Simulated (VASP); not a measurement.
A run of VASP 6.6.1 is set up as follows.

The input INCAR:

```
PREC = Accurate
ENCUT = 520
EDIFF = 1E-6
ISMEAR = -1
SIGMA = 0.05
LREAL = F
LASPH = T
NELM = 60
ALGO = Normal
ISIF = 2
LWAVE = F
LCHARG = F
GGA = PE
NBANDS = 14
```

File KPOINTS:

```
Automatic mesh
0
Gamma
  12 12 12
```

The input POSCAR:

```
CoO
1.0
   -1.5080000000      1.5080000000      2.1072475377
    1.5080000000     -1.5080000000      2.1072475377
    1.5080000000      1.5080000000     -2.1072475377
Co O
1 1
Direct
    0.0000000000      0.0000000000      0.0000000000
    0.5000000000      0.5000000000      0.0000000000
```

Potentials or basis: VASP PAW PBE potentials, release 64 (Co, O).

Command:

```sh
$ cat potpaw_PBE.64/Co/POTCAR potpaw_PBE.64/O/POTCAR > POTCAR
$ mpirun -np 1 vasp_std > vasp.out
```

**Question.** What does it give for the pressure?

**Answer.** -18.3 GPa.

Stress tensor (GPa, compression positive):
```
-18.54   0.00   0.00
  0.00 -18.54   0.00
  0.00   0.00 -17.80
```

Caveat: an odd number of electrons without spin polarisation forces a metal; a magnetic or distorted state may lie lower; the run has no spin polarisation; semilocal functionals often make such compounds metallic where correlation or magnetic order opens a gap, which also shifts bond lengths. Spin polarisation is off, so any magnetic state and its effect on volume and gap are missing.

The PBE single point behind this (2 atoms in its input) took 23 s on one MPI rank of Intel Xeon 6975P-C. The host was shared, so the time is rough.
